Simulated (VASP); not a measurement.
The system is NaScSe2.

```
CELL_PARAMETERS angstrom
4.01017 0.04162 -0.02411
0.04162 3.98668 0.04090
-0.07055 0.11965 11.39932
ATOMIC_POSITIONS crystal
Na 0.49427 0.99961 0.88785
Na 0.00228 0.50167 0.11397
Se 0.51092 0.99933 0.14915
Se 0.99603 0.48961 0.39260
Se 0.49500 0.99010 0.60714
Se 0.00065 0.49325 0.85052
Sc 0.50959 0.99932 0.36096
Sc 0.00875 0.50105 0.64013
```

- Program: VASP 6.6.1
- Task: relaxation of cell and atoms
- Functional: PBEsol
- Potentials or basis: VASP PAW PBE potentials, release 64 (Na_pv, Se, Sc_sv)
- Cutoff: 600 eV
- k mesh: 4 × 4 × 2
- Occupations: fermi-dirac, width 0.05 eV
- Spin: no spin polarisation

At the start: pressure -0.1 GPa; volume 22.77 Å³/atom.

**Question.** Where does the relaxation end?

**Answer.** Over 18 steps the energy falls by 7.9 meV/atom and the volume is 22.50 Å³/atom (-1.2 %); space group P1 (No. 1, to 0.1 Å) before, P4/nmm (No. 129, to 0.1 Å).

The path:
| step | energy change (eV) | largest force (eV/Å) | pressure (GPa) | volume (Å³) |
| --- | --- | --- | --- | --- |
| 1 | 0.0000 | 0.5019 | -0.06 | 182.20 |
| 2 | -0.0350 | 0.2674 | -0.77 | 181.93 |
| 3 | -0.0354 | 0.2249 | -0.71 | 181.96 |
| 4 | -0.0505 | 0.1256 | 0.08 | 179.28 |
| 5 | -0.0512 | 0.1133 | 0.30 | 178.57 |
| 6 | -0.0564 | 0.0825 | 0.19 | 179.08 |
| 7 | -0.0597 | 0.0703 | 0.03 | 179.88 |
| 8 | -0.0610 | 0.0716 | -0.13 | 180.16 |
| 9 | -0.0611 | 0.0814 | -0.16 | 180.20 |
| 10 | -0.0620 | 0.0401 | 0.00 | 179.80 |
| 11 | -0.0620 | 0.0309 | 0.06 | 179.63 |
| 12 | -0.0624 | 0.0259 | 0.04 | 179.75 |
| 13 | -0.0628 | 0.0285 | 0.02 | 180.00 |
| 14 | -0.0630 | 0.0280 | -0.08 | 180.18 |
| 15 | -0.0630 | 0.0200 | -0.06 | 180.14 |
| 16 | -0.0632 | 0.0150 | -0.01 | 179.97 |
| 17 | -0.0632 | 0.0114 | 0.04 | 179.81 |
| 18 | -0.0633 | 0.0092 | 0.01 | 179.98 |

Final structure:
```
Na Se Sc
1.0
     3.94857   -0.00002    0.00207
     0.00013    3.94809    0.00094
     0.00576    0.00214   11.54490
Na Se Sc
2 4 2
Direct
  0.49983 0.99620 0.88971
  0.00394 0.49880 0.11096
  0.50403 0.99850 0.15186
  0.00268 0.49643 0.39326
  0.50200 0.99559 0.60730
  0.99995 0.49631 0.84869
  0.50323 0.99628 0.36465
  0.00184 0.49583 0.63590
```

Caveat: the k points lie up to 0.40 Å⁻¹ apart in the final cell; the PAW data sets were made with another functional, which shifts forces and pressure a little.

Time and hardware: the PBEsol cell relaxation behind this (8 atoms in its input) took 27 min on one MPI rank of AMD EPYC 7R43 (Zen 3). The command was `mpirun -np 1 vasp_std > vasp.out`. The host was shared, so the time is rough.
